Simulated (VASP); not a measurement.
# Ca3ZrN3 (R-3m) in VASP: single point with PBE

Aim: the single point of Ca3ZrN3 with PBE.

All numbers are computed with VASP 6.6.1; they aren't measurements. Logs are shortened: lines on timing, memory, paths and dates and some standing lists are left out, and cuts for length are marked.

## Step 1: The cell of the first run

It takes space group R-3m (No. 166, trigonal). Conventional cell: a = 7.132 Å, b = 7.132 Å, c = 9.563 Å, α = 90.00°, β = 90.00°, γ = 120.00°. Within 3.2 Å of Ca (site symmetry 2/m) lie 4 N at 2.39 to 2.60 Å. Within 2.6 Å of Zr (site symmetry -3m) lie 2 N at 1.98 Å. N (site symmetry -3m) has 6 Ca at 2.60 Å and 2 N at 2.81 Å within 3.4 Å. Within 2.6 Å of N (site symmetry 3m) lie 1 Zr at 1.98 Å and 3 Ca at 2.39 Å.

The cell was generated, and may not be a known phase.

## Step 2: Single point, PBE

Contents of INCAR:

```
SYSTEM = Ca3ZrN3
ALGO = Normal
EDIFF = 1E-6
ENCUT = 600
GGA = PE
GGA_COMPAT = .FALSE.
ISIF = 2
ISMEAR = 0
LASPH = .TRUE.
LCHARG = .TRUE.
LELF = .TRUE.
LREAL = .FALSE.
LVHAR = .TRUE.
LWAVE = .FALSE.
NBANDS = 38
NELM = 120
PREC = Accurate
SIGMA = 0.15
```

Contents of KPOINTS:

```
k-points
0
G
  3 3 3
  0 0 0
```

Contents of POSCAR:

```
Ca3ZrN3
1.0
    3.5659871015      2.0588236130      3.1875733017
   -3.5659871015      2.0588236130      3.1875733017
    0.0000000000     -4.1176472260      3.1875733017
Ca Zr N
3 1 3
Direct
    0.5000000000      0.5000000000      0.0000000000
    0.0000000000      0.5000000000      0.5000000000
    0.5000000000      0.0000000000      0.5000000000
    0.0000000000      0.0000000000      0.0000000000
    0.5000000000      0.5000000000      0.5000000000
    0.7934278212      0.7934278212      0.7934278212
    0.2065721788      0.2065721788      0.2065721788
```

Potentials or basis: VASP PAW PBE potentials, release 64 (Ca_sv, Zr_sv, N).

Command:

```bash
cat potpaw_PBE.64/Ca_sv/POTCAR potpaw_PBE.64/Zr_sv/POTCAR potpaw_PBE.64/N/POTCAR > POTCAR
mpirun -np 1 vasp_std > vasp.out
```

OUTCAR:

```text
SYSTEM = Ca3ZrN3
   EDIFF = 1E-6
   ENCUT = 600
   GGA = PE
   ISIF = 2
   ISMEAR = 0
   LASPH = .TRUE.
   LREAL = .FALSE.
   NELM = 120
   PREC = Accurate

 ion  position               nearest neighbor table
   1  0.500  0.500  0.000-   6 2.39   7 2.39
   2  0.000  0.500  0.500-   6 2.39   7 2.39
   3  0.500  0.000  0.500-   6 2.39   7 2.39
   4  0.000  0.000  0.000-   6 1.98   7 1.98
   5  0.500  0.500  0.500-
   6  0.793  0.793  0.793-   4 1.98   3 2.39   2 2.39   1 2.39
   7  0.207  0.207  0.207-   4 1.98   3 2.39   2 2.39   1 2.39

  LATTYP: Found a trigonal (rhomboedric) cell.
 ALAT       =     5.2072682120
 COS(alpha) =     0.0620717076

  Lattice vectors:

 A1 = (   3.5659871015,   2.0588236130,   3.1875733017)
 A2 = (  -3.5659871015,   2.0588236130,   3.1875733017)
 A3 = (   0.0000000000,  -4.1176472260,   3.1875733017)

Analysis of symmetry for initial positions (statically):
=====================================================================
 Subroutine PRICEL returns:
 Original cell was already a primitive cell.

 Routine SETGRP: Setting up the symmetry group for a
 trigonal (rhombohedral) supercell.

 Subroutine GETGRP returns: Found 12 space group operations
 (whereof 12 operations were pure point group operations)
 out of a pool of 12 trial point group operations.

The static configuration has the point symmetry D_3d.

Analysis of symmetry for dynamics (positions and initial velocities):
=====================================================================
 Subroutine PRICEL returns:
 Original cell was already a primitive cell.

 Routine SETGRP: Setting up the symmetry group for a
 trigonal (rhombohedral) supercell.

 Subroutine GETGRP returns: Found 12 space group operations
 (whereof 12 operations were pure point group operations)
 out of a pool of 12 trial point group operations.

The dynamic configuration has the point symmetry D_3d.

 Subroutine INISYM returns: Found 12 space group operations
 (whereof 12 operations are pure point group operations),
 and found     1 'primitive' translations

----------------------------------------------------------------------------------------

                                     Primitive cell

  volume of cell :     140.4140

  direct lattice vectors                    reciprocal lattice vectors
     3.565987102  2.058823613  3.187573302     0.140213631  0.080952378  0.104572759
    -3.565987102  2.058823613  3.187573302    -0.140213631  0.080952378  0.104572759
     0.000000000 -4.117647226  3.187573302     0.000000000 -0.161904755  0.104572759

  length of vectors
     5.207268212  5.207268212  5.207268212     0.192739751  0.192739751  0.192739751

  position of ions in fractional coordinates (direct lattice)
     0.500000000  0.500000000  0.000000000
     0.000000000  0.500000000  0.500000000
     0.500000000  0.000000000  0.500000000
     0.000000000  0.000000000  0.000000000
     0.500000000  0.500000000  0.500000000
     0.793427821  0.793427821  0.793427821
     0.206572179  0.206572179  0.206572179

  ion indices of the primitive-cell ions
   primitive index   ion index
                 1           1
                 2           2
                 3           3
                 4           4
                 5           5
                 6           6
                 7           7

----------------------------------------------------------------------------------------

 KPOINTS: k-points

Automatic generation of k-mesh.
 Grid dimensions read from file:
 generate k-points for:    3    3    3

 Generating k-lattice:

  Cartesian coordinates                     Fractional coordinates (reciprocal lattice)
     0.046737877  0.026984126  0.034857586     0.333333333  0.000000000  0.000000000
    -0.046737877  0.026984126  0.034857586     0.000000000  0.333333333  0.000000000
     0.000000000 -0.053968252  0.034857586     0.000000000  0.000000000  0.333333333

  Length of vectors
     0.064246584  0.064246584  0.064246584

  Shift w.r.t. Gamma in fractional coordinates (k-lattice)
     0.000000000  0.000000000  0.000000000

 Subroutine IBZKPT returns following result:
 ===========================================

 Found      6 irreducible k-points:

 Following reciprocal coordinates:
            Coordinates               Weight
  0.000000  0.000000  0.000000      1.000000
  0.333333  0.000000  0.000000      6.000000
  0.333333  0.333333  0.000000      6.000000
 -0.333333  0.333333  0.000000      6.000000
  0.333333  0.333333  0.333333      2.000000
 -0.333333  0.333333  0.333333      6.000000
   k-points           NKPTS =      6   k-points in BZ     NKDIM =      6   number of bands    NBANDS=     38
   number of dos      NEDOS =    301   number of ions     NIONS =      7
   total plane-waves  NPLWV =  74088
   dimension x,y,z NGX =    42 NGY =   42 NGZ =   42
   dimension x,y,z NGXF=    84 NGYF=   84 NGZF=   84
   ions per type =               3   1   3
   NGX,Y,Z   is equivalent  to a cutoff of  13.41, 13.41, 13.41 a.u.
   NGXF,Y,Z  is equivalent  to a cutoff of  26.82, 26.82, 26.82 a.u.
 SYSTEM =  Ca3ZrN3
   PREC   = accura    normal or accurate (medium, high low for compatibility)
   ISTART =      0    job   : 0-new  1-cont  2-samecut
   ICHARG =      2    charge: 1-file 2-atom 10-const
   ISPIN  =      1    spin polarized calculation?
   LNONCOLLINEAR =      F non collinear calculations
   LSORBIT =      F    spin-orbit coupling
   LASPH  =      T    aspherical Exc in radial PAW
   ENCUT  =  600.0 eV  44.10 Ry    6.64 a.u.  10.40 10.40 10.40*2*pi/ulx,y,z
   NELM   =    120;   NELMIN=  2; NELMDL= -5     # of ELM steps
   EDIFF  = 0.1E-05   stopping-criterion for ELM
   LREAL  =      F    real-space projection
   EDIFFG = 0.1E-04   stopping-criterion for IOM
   NSW    =      0    number of steps for IOM
   IBRION =     -1    ionic relax: 0-MD 1-quasi-New 2-CG
   NFREE  =      0    steps in history (QN), initial steepest desc. (CG)
   ISIF   =      2    stress and relaxation
   ISYM   =      2    0-nonsym 1-usesym 2-fastsym
   POTIM  = 0.5000    time-step for ionic-motion
   TEBEG  =    0.0;   TEEND  =   0.0 temperature during run
   PSTRESS=    0.0 pullay stress
   NELECT =      57.0000    total number of electrons
   NUPDOWN=      -1.0000    fix difference up-down
   EMIN   =  10.00;   EMAX   =-10.00  energy-range for DOS
   EFERMI =   0.00;   METHOD = LEGACY
   ISMEAR =     0;   SIGMA  =   0.15  broadening in eV -4-tet -1-fermi 0-gaus
   EFERMI_NEDOS =   21; number of points for ismear=-14 and -15
   IALGO  =     38    algorithm
   IMIX   =      4    mixing-type and parameters
     AMIX     =   0.40;   BMIX     =  1.00
     AMIX_MAG =   1.60;   BMIX_MAG =  1.00
  volume/ion in A,a.u.               =      20.06       135.37
  Fermi-wavevector in a.u.,A,eV,Ry     =   1.212169  2.290666 19.991755  1.469353
  Thomas-Fermi vector in A             =   2.347661
   LORBIT       =      0    0 simple, 1 ext, 2 COOP (PROOUT), +10 PAW based schemes
   GGA     = PE    functional components
   LHFCALC =     F    Hartree Fock is set to
   AEXX    =    0.0000 exact exchange contribution
   IVDW    =     0    specifies the selected vdW correction
   LEPSILON=     F    determine dielectric tensor
   LRPA    =     F    only Hartree local field effects (RPA)
 non-spin polarized calculation
 Gauss-broadening in eV      SIGMA  =   0.15
  energy-cutoff  :      600.00
  volume of cell :      140.41
 maximum number of plane-waves:      4717
 NGX is ok and might be reduce to    42

 number of electron      57.0000001 magnetization

 Free energy of the ion-electron system (eV)
  ---------------------------------------------------
  ext. energy  EPLUGINS =         0.00000000
  ---------------------------------------------------
  free energy    TOTEN  =       -41.39152937 eV

  energy without entropy =      -41.31777038  energy(sigma->0) =      -41.35464988

 E-fermi :   3.6157     XC(G=0):  -9.4182

 val. band max:        3.6067647944   @ k =  -0.3333   0.3333   0.3333
 cond. band min:       3.7227471714   @ k =   0.3333   0.3333   0.0000
 fundamental gap:      0.1159823771
 Fermi energy:         3.6157422247

 k-point     1 :       0.0000    0.0000    0.0000
  band No.  band energies     occupation
      1     -45.5401      2.00000
      2     -36.3150      2.00000
      3     -36.2765      2.00000
      4     -36.2765      2.00000
      5     -23.7890      2.00000
      6     -23.7890      2.00000
[... 30 lines left out ...]
     37       7.6136      0.00000
     38       7.8693      0.00000

 k-point     2 :       0.3333    0.0000    0.0000
  band No.  band energies     occupation
      1     -45.5401      2.00000
      2     -36.3069      2.00000
      3     -36.2846      2.00000
      4     -36.2764      2.00000
      5     -23.7889      2.00000
      6     -23.7886      2.00000
[... 30 lines left out ...]
     37       7.4382      0.00000
     38       7.8391      0.00000

 k-point     3 :       0.3333    0.3333    0.0000
  band No.  band energies     occupation
      1     -45.5401      2.00000
      2     -36.3026      2.00000
      3     -36.2830      2.00000
      4     -36.2821      2.00000
      5     -23.7900      2.00000
      6     -23.7884      2.00000
[... 30 lines left out ...]
     37       7.5466      0.00000
     38       7.6814      0.00000

 k-point     4 :      -0.3333    0.3333    0.0000
  band No.  band energies     occupation
      1     -45.5401      2.00000
      2     -36.2980      2.00000
      3     -36.2899      2.00000
      4     -36.2798      2.00000
      5     -23.7894      2.00000
      6     -23.7885      2.00000
[... 30 lines left out ...]
     37       7.3238      0.00000
     38       8.0107      0.00000

 k-point     5 :       0.3333    0.3333    0.3333
  band No.  band energies     occupation
      1     -45.5400      2.00000
      2     -36.3033      2.00000
      3     -36.2820      2.00000
      4     -36.2820      2.00000
      5     -23.7904      2.00000
      6     -23.7904      2.00000
[... 30 lines left out ...]
     37       8.0097      0.00000
     38       8.0098      0.00000

 k-point     6 :      -0.3333    0.3333    0.3333
  band No.  band energies     occupation
      1     -45.5400      2.00000
      2     -36.2964      2.00000
      3     -36.2890      2.00000
      4     -36.2820      2.00000
      5     -23.7901      2.00000
      6     -23.7894      2.00000
[... 30 lines left out ...]
     37       7.5147      0.00000
     38       8.2299      0.00000

------------------------ aborting loop because EDIFF is reached ----------------------------------------

  FORCE on cell =-STRESS in cart. coord.  units (eV):
  Direction    XX          YY          ZZ          XY          YZ          ZX
  --------------------------------------------------------------------------------------
  -------------------------------------------------------------------------------------
  Total       -0.0304093     -0.0304093      0.3266107      0.0000000      0.0000000     -0.0000000
  in kB       -0.3469821     -0.3469821      3.7267535      0.0000000      0.0000000     -0.0000000
  external PRESSURE =       1.0109297 kB  Pullay stress =       0.0000000 kB

 VOLUME and BASIS-vectors are now :
 -----------------------------------------------------------------------------
  energy-cutoff  :      600.00
  volume of cell :      140.41
      direct lattice vectors                 reciprocal lattice vectors
     3.565987102  2.058823613  3.187573302     0.140213631  0.080952378  0.104572759
    -3.565987102  2.058823613  3.187573302    -0.140213631  0.080952378  0.104572759
     0.000000000 -4.117647226  3.187573302     0.000000000 -0.161904755  0.104572759

 POSITION                                       TOTAL-FORCE (eV/Angst)
 -----------------------------------------------------------------------------------
      0.00000      2.05882      3.18757        -0.000000      0.000000      0.000000
     -1.78299     -1.02941      3.18757        -0.000000      0.000000     -0.000000
      1.78299     -1.02941      3.18757        -0.000000      0.000000     -0.000000
      0.00000      0.00000      0.00000        -0.000000      0.000000      0.000000
      0.00000      0.00000      4.78136         0.000000      0.000000     -0.000000
      0.00000      0.00000      7.58733        -0.000000      0.000000     -0.053414
      0.00000      0.00000      1.97539        -0.000000     -0.000000      0.053414
 -----------------------------------------------------------------------------------
    total drift:                                0.000000      0.000000     -0.000000

  FREE ENERGIE OF THE ION-ELECTRON SYSTEM (eV)
  ---------------------------------------------------
  free  energy   TOTEN  =       -41.3915293745 eV

  energy  without entropy=      -41.3177703759  energy(sigma->0) =      -41.35464988
```

Run time: 85 s. Hardware: 1 thread of Intel Xeon 8481C, shared host; peak memory 0.27 GiB.

What came out:

| Item | Value |
| --- | --- |
| Free energy | -41.3915 eV |
| Pressure | 0.1 GPa |
| Largest force | 0.053 eV/Å |
| Band gap on the k mesh | zero (an odd number of electrons rules out a gap without spin polarisation) |

Forces on the atoms (eV/Å):
```
Ca   0.000  0.000  0.000
Ca   0.000  0.000  0.000
Ca   0.000  0.000  0.000
Zr   0.000  0.000  0.000
N    0.000  0.000  0.000
N    0.000  0.000 -0.053
N    0.000  0.000  0.053
```

Caveat: the k points lie up to 0.40 Å⁻¹ apart, too coarse for converged energies and pressures of a metal; an odd number of electrons without spin polarisation forces a metal; a magnetic or distorted state may lie lower.

The gap in the log of VASP goes by the Fermi energy; the results here count the filled bands.